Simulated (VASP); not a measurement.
# SrNb (P-6m2) in VASP: single point with PBE

Aim: the single point of SrNb with PBE.

Program: VASP 6.6.1. These are calculated values, not measurements. Logs are shortened: lines on timing, memory, paths and dates and some standing lists are left out, and cuts for length are marked.

### Step 1. The cell of the first run

It takes space group P-6m2 (No. 187, hexagonal). Conventional cell: a = 3.806 Å, b = 3.806 Å, c = 15.695 Å, α = 90.00°, β = 90.00°, γ = 120.00°. Sr (site symmetry 3m) has 4 Nb at 3.48 to 4.25 Å and 9 Sr at 3.81 to 4.22 Å within 4.6 Å. Sr (site symmetry -6m2) has 12 Sr at 3.81 to 4.22 Å within 5.0 Å. Within 3.5 Å of Nb (site symmetry -6m2) lie 6 Nb at 2.69 Å. Within 3.5 Å of Nb (site symmetry 3m) lie 4 Nb at 2.69 to 3.09 Å and 3 Sr at 3.48 Å.

The cell was generated, and may not be a known phase.

### Step 2. Single point, PBE

INCAR

```
PREC     = Accurate       # precision mode
ENCUT    = 520            # plane-wave cutoff, eV
EDIFF    = 1E-6           # SCF threshold, eV
ISMEAR   = 0              # smearing method
SIGMA    = 0.1            # smearing width, eV
LREAL    = False          # projectors in reciprocal space
LASPH    = True           # aspherical terms in the spheres
NELM     = 60             # most SCF steps
ALGO     = Fast           # electronic algorithm
ISIF     = 2              # what is computed and relaxed
LWAVE    = False          # write WAVECAR
LCHARG   = True           # write CHGCAR
GGA      = PE             # functional
LELF     = True           # ELF
LVHAR    = True         
NBANDS   = 44             # bands
```

KPOINTS

```
Automatic mesh
0
Gamma
  12 12 2
```

POSCAR

```
SrNb
1.0
    3.8057402615      0.0000000000      0.0000000000
   -1.9028701307      3.2958677466      0.0000000000
    0.0000000000      0.0000000000     15.6951191124
Sr Nb
3 3
Direct
    0.0000000000      0.0000000000      0.2293088009
    0.6666666667      0.3333333333      0.0000000000
    0.0000000000      0.0000000000      0.7706911991
    0.0000000000      0.0000000000      0.5000000000
    0.6666666667      0.3333333333      0.4016064057
    0.6666666667      0.3333333333      0.5983935943
```

Potentials or basis: VASP PAW PBE potentials, release 64 (Sr_sv, Nb_sv).

Command:

```console
> cat potpaw_PBE.64/Sr_sv/POTCAR potpaw_PBE.64/Nb_sv/POTCAR > POTCAR
> mpirun -np 1 vasp_std > vasp.out
```

OUTCAR:

```text
PREC = Accurate
   ENCUT = 520
   EDIFF = 1E-6
   ISMEAR = 0
   LREAL = False
   LASPH = True
   NELM = 60
   ISIF = 2
   GGA = PE

 ion  position               nearest neighbor table
   1  0.000  0.000  0.229-   5 3.48   5 3.48   5 3.48   2 4.22   2 4.22   2 4.22
   2  0.667  0.333  0.000-   1 4.22   3 4.22   1 4.22   3 4.22   1 4.22   3 4.22
   3  0.000  0.000  0.771-   6 3.48   6 3.48   6 3.48   2 4.22   2 4.22   2 4.22
   4  0.000  0.000  0.500-   5 2.69   6 2.69   5 2.69   6 2.69   5 2.69   6 2.69
   5  0.667  0.333  0.402-   4 2.69   4 2.69   4 2.69   1 3.48   1 3.48   1 3.48
   6  0.667  0.333  0.598-   4 2.69   4 2.69   4 2.69   3 3.48   3 3.48   3 3.48

  LATTYP: Found a hexagonal cell.
 ALAT       =     3.8057402615
 C/A-ratio  =     4.1240647112

  Lattice vectors:

 A1 = (   3.8057402615,   0.0000000000,   0.0000000000)
 A2 = (  -1.9028701307,   3.2958677466,   0.0000000000)
 A3 = (   0.0000000000,   0.0000000000,  15.6951191124)

Analysis of symmetry for initial positions (statically):
=====================================================================
 Subroutine PRICEL returns:
 Original cell was already a primitive cell.

 Routine SETGRP: Setting up the symmetry group for a
 hexagonal supercell.

 Subroutine GETGRP returns: Found 12 space group operations
 (whereof 12 operations were pure point group operations)
 out of a pool of 24 trial point group operations.

The static configuration has the point symmetry D_3h.

Analysis of symmetry for dynamics (positions and initial velocities):
=====================================================================
 Subroutine PRICEL returns:
 Original cell was already a primitive cell.

 Routine SETGRP: Setting up the symmetry group for a
 hexagonal supercell.

 Subroutine GETGRP returns: Found 12 space group operations
 (whereof 12 operations were pure point group operations)
 out of a pool of 24 trial point group operations.

The dynamic configuration has the point symmetry D_3h.

 Subroutine INISYM returns: Found 12 space group operations
 (whereof 12 operations are pure point group operations),
 and found     1 'primitive' translations

----------------------------------------------------------------------------------------

                                     Primitive cell

  volume of cell :     196.8673

  direct lattice vectors                    reciprocal lattice vectors
[... 93 lines left out ...]
   ENCUT  =  520.0 eV  38.22 Ry    6.18 a.u.   7.08  7.08 29.18*2*pi/ulx,y,z
   NELM   =     60;   NELMIN=  2; NELMDL= -5     # of ELM steps
   EDIFF  = 0.1E-05   stopping-criterion for ELM
   LREAL  =      F    real-space projection
   EDIFFG = 0.1E-04   stopping-criterion for IOM
   NSW    =      0    number of steps for IOM
   IBRION =     -1    ionic relax: 0-MD 1-quasi-New 2-CG
   NFREE  =      0    steps in history (QN), initial steepest desc. (CG)
   ISIF   =      2    stress and relaxation
   ISYM   =      2    0-nonsym 1-usesym 2-fastsym
   POTIM  = 0.5000    time-step for ionic-motion
   TEBEG  =    0.0;   TEEND  =   0.0 temperature during run
   PSTRESS=    0.0 pullay stress
   NELECT =      69.0000    total number of electrons
   NUPDOWN=      -1.0000    fix difference up-down
   EMIN   =  10.00;   EMAX   =-10.00  energy-range for DOS
   EFERMI =   0.00;   METHOD = LEGACY
   ISMEAR =     0;   SIGMA  =   0.10  broadening in eV -4-tet -1-fermi 0-gaus
   EFERMI_NEDOS =   21; number of points for ismear=-14 and -15
   IALGO  =     68    algorithm
   IMIX   =      4    mixing-type and parameters
     AMIX     =   0.40;   BMIX     =  1.00
     AMIX_MAG =   1.60;   BMIX_MAG =  1.00
  volume/ion in A,a.u.               =      32.81       221.42
  Fermi-wavevector in a.u.,A,eV,Ry     =   1.154250  2.181217 18.126959  1.332294
  Thomas-Fermi vector in A             =   2.290888
   LORBIT       =      0    0 simple, 1 ext, 2 COOP (PROOUT), +10 PAW based schemes
   GGA     = PE    functional components
   LHFCALC =     F    Hartree Fock is set to
   AEXX    =    0.0000 exact exchange contribution
   IVDW    =     0    specifies the selected vdW correction
   LEPSILON=     F    determine dielectric tensor
   LRPA    =     F    only Hartree local field effects (RPA)
 non-spin polarized calculation
 RMM-DIIS sequential band-by-band and
 Gauss-broadening in eV      SIGMA  =   0.10
  energy-cutoff  :      520.00
  volume of cell :      196.87
 maximum number of plane-waves:      5340
   NGX = 15   NGY = 15   NGZ = 59

 number of electron      69.0000001 magnetization

 Free energy of the ion-electron system (eV)
  ---------------------------------------------------
  ext. energy  EPLUGINS =         0.00000000
  ---------------------------------------------------
  free energy    TOTEN  =       -31.65468334 eV

  energy without entropy =      -31.61730433  energy(sigma->0) =      -31.63599383

 E-fermi :   4.4177     XC(G=0):  -9.1784

 val. band max:        4.4168977300   @ k =   0.3333   0.2500   0.0000
 cond. band min:       4.4213469681   @ k =   0.2500   0.0000   0.0000
 fundamental gap:      0.0044492381
 Fermi energy:         4.4177410671

 k-point     1 :       0.0000    0.0000    0.0000
  band No.  band energies     occupation
      1     -50.3914      2.00000
      2     -50.2999      2.00000
      3     -49.6699      2.00000
      4     -31.8165      2.00000
      5     -31.3871      2.00000
      6     -31.3870      2.00000
[... 1117 lines left out ...]
     43       6.1878      0.00000
     44       6.2324      0.00000

 [... further k-points ...]
[... 5 lines left out ...]
  --------------------------------------------------------------------------------------
  -------------------------------------------------------------------------------------
  Total       -0.0200865     -0.0200865     -0.0430451     -0.0000000      0.0000000      0.0000000
  in kB       -0.1634715     -0.1634715     -0.3503164     -0.0000000      0.0000000      0.0000000
  external PRESSURE =      -0.2257532 kB  Pullay stress =       0.0000000 kB

 VOLUME and BASIS-vectors are now :
 -----------------------------------------------------------------------------
  energy-cutoff  :      520.00
  volume of cell :      196.87
      direct lattice vectors                 reciprocal lattice vectors
     3.805740261  0.000000000  0.000000000     0.262760969  0.151705116  0.000000000
    -1.902870131  3.295867747  0.000000000     0.000000000  0.303410233  0.000000000
     0.000000000  0.000000000 15.695119112     0.000000000  0.000000000  0.063714075

 POSITION                                       TOTAL-FORCE (eV/Angst)
 -----------------------------------------------------------------------------------
      0.00000      0.00000      3.59903         0.000000     -0.000000     -0.002895
      1.90287      1.09862      0.00000        -0.000000      0.000000      0.000000
      0.00000      0.00000     12.09609         0.000000     -0.000000      0.002895
      0.00000      0.00000      7.84756        -0.000000      0.000000      0.000000
      1.90287      1.09862      6.30326         0.000000     -0.000000      0.022942
      1.90287      1.09862      9.39186         0.000000     -0.000000     -0.022942
 -----------------------------------------------------------------------------------
    total drift:                               -0.000001      0.000001      0.000000

  FREE ENERGIE OF THE ION-ELECTRON SYSTEM (eV)
  ---------------------------------------------------
  free  energy   TOTEN  =       -31.6546833391 eV

  energy  without entropy=      -31.6173043290  energy(sigma->0) =      -31.63599383
```

OSZICAR:

```text
N       E                     dE             d eps       ncg     rms          rms(c)
DAV:   1     0.685478341113E+03    0.68548E+03   -0.35693E+04  3384   0.147E+03
DAV:   2     0.401218083715E+02   -0.64536E+03   -0.62678E+03  4044   0.524E+02
DAV:   3    -0.280936419122E+02   -0.68215E+02   -0.66681E+02  5472   0.121E+02
[... 32 lines left out ...]
RMM:  36    -0.316546762913E+02   -0.22866E-06   -0.16957E-05  3928   0.157E-02    0.145E-02
RMM:  37    -0.316546797630E+02   -0.34717E-05   -0.41966E-05  3586   0.140E-02    0.144E-02
RMM:  38    -0.316546803005E+02   -0.53748E-06   -0.10238E-05  3222   0.127E-02    0.160E-02
RMM:  39    -0.316546832906E+02   -0.29901E-05   -0.34621E-05  3068   0.118E-02    0.177E-02
RMM:  40    -0.316546833391E+02   -0.48521E-07   -0.67228E-06  2903   0.113E-02
   1 F= -.31654683E+02 E0= -.31635994E+02  d E =-.373790E-01
```

Run time: 18 min. Hardware: 1 thread of Intel Xeon Platinum 8259CL at 2.50GHz (Skylake/Cascade Lake), shared host; peak memory 0.47 GiB.

Results:

```
Free energy            : -31.6547 eV
Pressure               : 0.0 GPa
Largest force          : 0.023 eV/Å
Band gap on the k mesh : zero (an odd number of electrons rules out a gap without spin polarisation)
```

Forces in eV/Å, atoms in the order of the input:
```
Sr   0.000  0.000 -0.003
Sr   0.000  0.000  0.000
Sr   0.000  0.000  0.003
Nb   0.000  0.000  0.000
Nb   0.000  0.000  0.023
Nb   0.000  0.000 -0.023
```

Levels at points of the mesh, in eV from the Fermi level:
| k point | band 33 | band 34 | band 35 | band 36 | band 37 | band 38 |
| --- | --- | --- | --- | --- | --- | --- |
| (0.00, 0.00, 0.00) | -1.69 | -1.69 | 0.15 | 0.24 | 0.24 | 0.86 |
| (0.50, 0.00, 0.00) | -0.42 | -0.40 | 0.10 | 0.23 | 0.48 | 0.59 |
| (0.00, 0.00, 0.50) | -1.69 | -1.49 | 0.17 | 0.24 | 0.24 | 0.89 |
| (0.50, 0.00, 0.50) | -0.40 | -0.27 | -0.22 | 0.42 | 0.51 | 0.66 |
